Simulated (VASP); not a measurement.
# MoS2 (P6_3/mmc) in VASP: single point with PBE

Aim: the single point of MoS2 with PBE.

Everything below comes from runs of VASP 6.6.1. Logs are shortened: lines on timing, memory, paths and dates and some standing lists are left out, and cuts for length are marked.

## (1) The cell of the first run

Symmetry: P6_3/mmc, No. 194, hexagonal system. Conventional cell: a = 3.180 Å, b = 3.180 Å, c = 12.300 Å, α = 90.00°, β = 90.00°, γ = 120.00°. Mo (site symmetry -6m2) has 6 S at 2.41 Å and 6 Mo at 3.18 Å within 3.2 Å. Within 3.2 Å of S (site symmetry 3m) lie 3 Mo at 2.41 Å and 7 S at 3.12 to 3.18 Å.

## (2) Single point, PBE

Input file INCAR:

```
PREC = Accurate
ENCUT = 500
EDIFF = 1E-6
ISMEAR = 0
SIGMA = 0.01
LREAL = F
LASPH = T
NELM = 120
ALGO = Normal
ISIF = 2
LWAVE = F
LCHARG = F
GGA = PE
NBANDS = 35
GGA_COMPAT = F
```

Input file KPOINTS:

```
Automatic mesh
0
Gamma
  8 8 2
```

Input file POSCAR:

```
MoS2
1.0
    3.1800000000      0.0000000000      0.0000000000
   -1.5900000000      2.7539607840      0.0000000000
    0.0000000000      0.0000000000     12.3000000000
Mo S
2 4
Direct
    0.3333333333      0.6666666667      0.2500000000
    0.6666666667      0.3333333333      0.7500000000
    0.6666666667      0.3333333333      0.3768300000
    0.6666666667      0.3333333333      0.1231700000
    0.3333333333      0.6666666667      0.8768300000
    0.3333333333      0.6666666667      0.6231700000
```

Potentials or basis: VASP PAW PBE potentials, release 64 (Mo_sv, S).

Run with:

```
> cat potpaw_PBE.64/Mo_sv/POTCAR potpaw_PBE.64/S/POTCAR > POTCAR
> mpirun -np 1 vasp_std > vasp.out
```

OUTCAR:

```text
PREC = Accurate
   ENCUT = 500
   EDIFF = 1E-6
   ISMEAR = 0
   LREAL = F
   LASPH = T
   NELM = 120
   ISIF = 2
   GGA = PE

 ion  position               nearest neighbor table
   1  0.333  0.667  0.250-   3 2.41   4 2.41   3 2.41   4 2.41   3 2.41   4 2.41
   2  0.667  0.333  0.750-   5 2.41   6 2.41   5 2.41   6 2.41   5 2.41   6 2.41
   3  0.667  0.333  0.377-   1 2.41   1 2.41   1 2.41
   4  0.667  0.333  0.123-   1 2.41   1 2.41   1 2.41
   5  0.333  0.667  0.877-   2 2.41   2 2.41   2 2.41
   6  0.333  0.667  0.623-   2 2.41   2 2.41   2 2.41

  LATTYP: Found a hexagonal cell.
 ALAT       =     3.1800000000
 C/A-ratio  =     3.8679245283

  Lattice vectors:

 A1 = (   3.1800000000,   0.0000000000,   0.0000000000)
 A2 = (  -1.5900000000,   2.7539607840,   0.0000000000)
 A3 = (   0.0000000000,   0.0000000000,  12.3000000000)

Analysis of symmetry for initial positions (statically):
=====================================================================
 Subroutine PRICEL returns:
 Original cell was already a primitive cell.

 Routine SETGRP: Setting up the symmetry group for a
 hexagonal supercell.

 Subroutine GETGRP returns: Found 24 space group operations
 (whereof 12 operations were pure point group operations)
 out of a pool of 24 trial point group operations.

The static configuration has the point symmetry D_3d.
 The point group associated with its full space group is D_6h.

Analysis of symmetry for dynamics (positions and initial velocities):
=====================================================================
 Subroutine PRICEL returns:
 Original cell was already a primitive cell.

 Routine SETGRP: Setting up the symmetry group for a
 hexagonal supercell.

 Subroutine GETGRP returns: Found 24 space group operations
 (whereof 12 operations were pure point group operations)
 out of a pool of 24 trial point group operations.

The dynamic configuration has the point symmetry D_3d.
 The point group associated with its full space group is D_6h.

 Subroutine INISYM returns: Found 24 space group operations
 (whereof 12 operations are pure point group operations),
 and found     1 'primitive' translations

----------------------------------------------------------------------------------------

                                     Primitive cell

  volume of cell :     107.7184

  direct lattice vectors                    reciprocal lattice vectors
     3.180000000  0.000000000  0.000000000     0.314465409  0.181556688  0.000000000
    -1.590000000  2.753960784  0.000000000     0.000000000  0.363113377  0.000000000
     0.000000000  0.000000000 12.300000000     0.000000000  0.000000000  0.081300813

  length of vectors
     3.180000000  3.180000000 12.300000000     0.363113377  0.363113377  0.081300813

  position of ions in fractional coordinates (direct lattice)
     0.333333333  0.666666667  0.250000000
     0.666666667  0.333333333  0.750000000
     0.666666667  0.333333333  0.376830000
     0.666666667  0.333333333  0.123170000
     0.333333333  0.666666667  0.876830000
     0.333333333  0.666666667  0.623170000

  ion indices of the primitive-cell ions
   primitive index   ion index
                 1           1
                 2           2
                 3           3
                 4           4
                 5           5
                 6           6

----------------------------------------------------------------------------------------

 KPOINTS: Automatic mesh

Automatic generation of k-mesh.
 Grid dimensions read from file:
 generate k-points for:    8    8    2

 Generating k-lattice:

  Cartesian coordinates                     Fractional coordinates (reciprocal lattice)
     0.039308176  0.022694586  0.000000000     0.125000000  0.000000000  0.000000000
     0.000000000  0.045389172  0.000000000     0.000000000  0.125000000  0.000000000
     0.000000000  0.000000000  0.040650407     0.000000000  0.000000000  0.500000000

  Length of vectors
     0.045389172  0.045389172  0.040650407

  Shift w.r.t. Gamma in fractional coordinates (k-lattice)
     0.000000000  0.000000000  0.000000000

 Subroutine IBZKPT returns following result:
 ===========================================

 Found     20 irreducible k-points:

 Following reciprocal coordinates:
            Coordinates               Weight
  0.000000  0.000000  0.000000      1.000000
  0.125000  0.000000  0.000000      6.000000
  0.250000  0.000000  0.000000      6.000000
  0.375000  0.000000  0.000000      6.000000
  0.500000  0.000000  0.000000      3.000000
  0.125000  0.125000  0.000000      6.000000
[... 12 lines left out ...]
  0.250000  0.250000  0.500000      6.000000
  0.375000  0.250000  0.500000      6.000000
   k-points           NKPTS =     20   k-points in BZ     NKDIM =     20   number of bands    NBANDS=     35
   number of dos      NEDOS =    301   number of ions     NIONS =      6
   total plane-waves  NPLWV =  51840
   dimension x,y,z NGX =    24 NGY =   24 NGZ =   90
   dimension x,y,z NGXF=    48 NGYF=   48 NGZF=  180
   ions per type =               2   4
   NGX,Y,Z   is equivalent  to a cutoff of  12.55, 12.55, 12.16 a.u.
   NGXF,Y,Z  is equivalent  to a cutoff of  25.09, 25.09, 24.33 a.u.
 SYSTEM =  unknown system
   PREC   = accura    normal or accurate (medium, high low for compatibility)
   ISTART =      0    job   : 0-new  1-cont  2-samecut
   ICHARG =      2    charge: 1-file 2-atom 10-const
   ISPIN  =      1    spin polarized calculation?
   LNONCOLLINEAR =      F non collinear calculations
   LSORBIT =      F    spin-orbit coupling
   LASPH  =      T    aspherical Exc in radial PAW
   ENCUT  =  500.0 eV  36.75 Ry    6.06 a.u.   5.80  5.80 22.43*2*pi/ulx,y,z
   NELM   =    120;   NELMIN=  2; NELMDL= -5     # of ELM steps
   EDIFF  = 0.1E-05   stopping-criterion for ELM
   LREAL  =      F    real-space projection
   EDIFFG = 0.1E-04   stopping-criterion for IOM
   NSW    =      0    number of steps for IOM
   IBRION =     -1    ionic relax: 0-MD 1-quasi-New 2-CG
   NFREE  =      0    steps in history (QN), initial steepest desc. (CG)
   ISIF   =      2    stress and relaxation
   ISYM   =      2    0-nonsym 1-usesym 2-fastsym
   POTIM  = 0.5000    time-step for ionic-motion
   TEBEG  =    0.0;   TEEND  =   0.0 temperature during run
   PSTRESS=    0.0 pullay stress
   NELECT =      52.0000    total number of electrons
   NUPDOWN=      -1.0000    fix difference up-down
   EMIN   =  10.00;   EMAX   =-10.00  energy-range for DOS
   EFERMI =   0.00;   METHOD = LEGACY
   ISMEAR =     0;   SIGMA  =   0.01  broadening in eV -4-tet -1-fermi 0-gaus
   EFERMI_NEDOS =   21; number of points for ismear=-14 and -15
   IALGO  =     38    algorithm
   IMIX   =      4    mixing-type and parameters
     AMIX     =   0.40;   BMIX     =  1.00
     AMIX_MAG =   1.60;   BMIX_MAG =  1.00
  volume/ion in A,a.u.               =      17.95       121.15
  Fermi-wavevector in a.u.,A,eV,Ry     =   1.284239  2.426860 22.439688  1.649271
  Thomas-Fermi vector in A             =   2.416445
   LORBIT       =      0    0 simple, 1 ext, 2 COOP (PROOUT), +10 PAW based schemes
   GGA     = PE    functional components
   LHFCALC =     F    Hartree Fock is set to
   AEXX    =    0.0000 exact exchange contribution
   IVDW    =     0    specifies the selected vdW correction
   LEPSILON=     F    determine dielectric tensor
   LRPA    =     F    only Hartree local field effects (RPA)
 non-spin polarized calculation
 Gauss-broadening in eV      SIGMA  =   0.01
  energy-cutoff  :      500.00
  volume of cell :      107.72
 maximum number of plane-waves:      2758
 NGX is ok and might be reduce to    24

 number of electron      51.9999991 magnetization

 Free energy of the ion-electron system (eV)
  ---------------------------------------------------
  ext. energy  EPLUGINS =         0.00000000
  ---------------------------------------------------
  free energy    TOTEN  =       -43.61712934 eV

  energy without entropy =      -43.61712934  energy(sigma->0) =      -43.61712934

 E-fermi :   7.6526     XC(G=0): -10.7909

 val. band max:        7.4572412241   @ k =   0.0000   0.0000   0.0000
 cond. band min:       8.4340427354   @ k =   0.2500   0.1250   0.0000
 fundamental gap:      0.9768015113
 Fermi energy:         7.6525977424

 k-point     1 :       0.0000    0.0000    0.0000
  band No.  band energies     occupation
      1     -54.0899      2.00000
      2     -54.0899      2.00000
      3     -28.2321      2.00000
      4     -28.2320      2.00000
      5     -28.0265      2.00000
      6     -28.0265      2.00000
[... 27 lines left out ...]
     34       9.8570      0.00000
     35      12.9410      0.00000

 k-point     2 :       0.1250    0.0000    0.0000
  band No.  band energies     occupation
      1     -54.0844      2.00000
      2     -54.0844      2.00000
      3     -28.2211      2.00000
      4     -28.2210      2.00000
      5     -28.0827      2.00000
      6     -28.0827      2.00000
[... 27 lines left out ...]
     34       9.9419      0.00000
     35      13.9449      0.00000

 k-point     3 :       0.2500    0.0000    0.0000
  band No.  band energies     occupation
      1     -54.0710      2.00000
      2     -54.0710      2.00000
      3     -28.2164      2.00000
      4     -28.2163      2.00000
      5     -28.1944      2.00000
      6     -28.1944      2.00000
[... 27 lines left out ...]
     34      10.6574      0.00000
     35      14.8391      0.00000
[... 571 lines left out ...]
 k-point    19 :       0.2500    0.2500    0.5000
  band No.  band energies     occupation
      1     -54.0520      2.00000
      2     -54.0520      2.00000
      3     -28.3320      2.00000
      4     -28.3320      2.00000
      5     -28.1845      2.00000
      6     -28.1845      2.00000
[... 27 lines left out ...]
     34      11.3869      0.00000
     35      14.3982      0.00000

 k-point    20 :       0.3750    0.2500    0.5000
  band No.  band energies     occupation
      1     -54.0480      2.00000
      2     -54.0480      2.00000
      3     -28.3365      2.00000
      4     -28.3365      2.00000
      5     -28.2276      2.00000
      6     -28.2276      2.00000
[... 27 lines left out ...]
     34      11.4859      0.00000
     35      13.9242      0.00000

------------------------ aborting loop because EDIFF is reached ----------------------------------------

  FORCE on cell =-STRESS in cart. coord.  units (eV):
  Direction    XX          YY          ZZ          XY          YZ          ZX
  --------------------------------------------------------------------------------------
  -------------------------------------------------------------------------------------
  Total        0.5879665      0.5879665      1.5727030     -0.0000000      0.0000000      0.0000000
  in kB        8.7452693      8.7452693     23.3919975     -0.0000000      0.0000000      0.0000000
  external PRESSURE =      13.6275121 kB  Pullay stress =       0.0000000 kB

 VOLUME and BASIS-vectors are now :
 -----------------------------------------------------------------------------
  energy-cutoff  :      500.00
  volume of cell :      107.72
      direct lattice vectors                 reciprocal lattice vectors
     3.180000000  0.000000000  0.000000000     0.314465409  0.181556688  0.000000000
    -1.590000000  2.753960784  0.000000000     0.000000000  0.363113377  0.000000000
     0.000000000  0.000000000 12.300000000     0.000000000  0.000000000  0.081300813

 POSITION                                       TOTAL-FORCE (eV/Angst)
 -----------------------------------------------------------------------------------
     -0.00000      1.83597      3.07500        -0.000000      0.000000     -0.000000
      1.59000      0.91799      9.22500         0.000000     -0.000000     -0.000000
      1.59000      0.91799      4.63501        -0.000000      0.000000     -0.050611
      1.59000      0.91799      1.51499         0.000000      0.000000      0.050611
     -0.00000      1.83597     10.78501         0.000000     -0.000000     -0.050611
     -0.00000      1.83597      7.66499        -0.000000      0.000000      0.050611
 -----------------------------------------------------------------------------------
    total drift:                               -0.000000      0.000000     -0.000000

  FREE ENERGIE OF THE ION-ELECTRON SYSTEM (eV)
  ---------------------------------------------------
  free  energy   TOTEN  =       -43.6171293360 eV

  energy  without entropy=      -43.6171293360  energy(sigma->0) =      -43.61712934
```

Run time: 2 min. Hardware: 1 thread of Intel Xeon 8481C, shared host; peak memory 0.24 GiB.

Results:

```
Free energy            : -43.6171 eV
Pressure               : 1.4 GPa
Largest force          : 0.051 eV/Å
Band gap on the k mesh : 0.98 eV (least direct gap 1.90 eV)
```

Forces in eV/Å, atoms in the order of the input:
```
Mo   0.000  0.000  0.000
Mo   0.000  0.000  0.000
S    0.000  0.000 -0.051
S    0.000  0.000  0.051
S    0.000  0.000 -0.051
S    0.000  0.000  0.051
```

Caveat: this functional lacks dispersion, which binds layers or chains, so the pressure and a relaxed spacing across them are unreliable. A k mesh can miss the band edges.
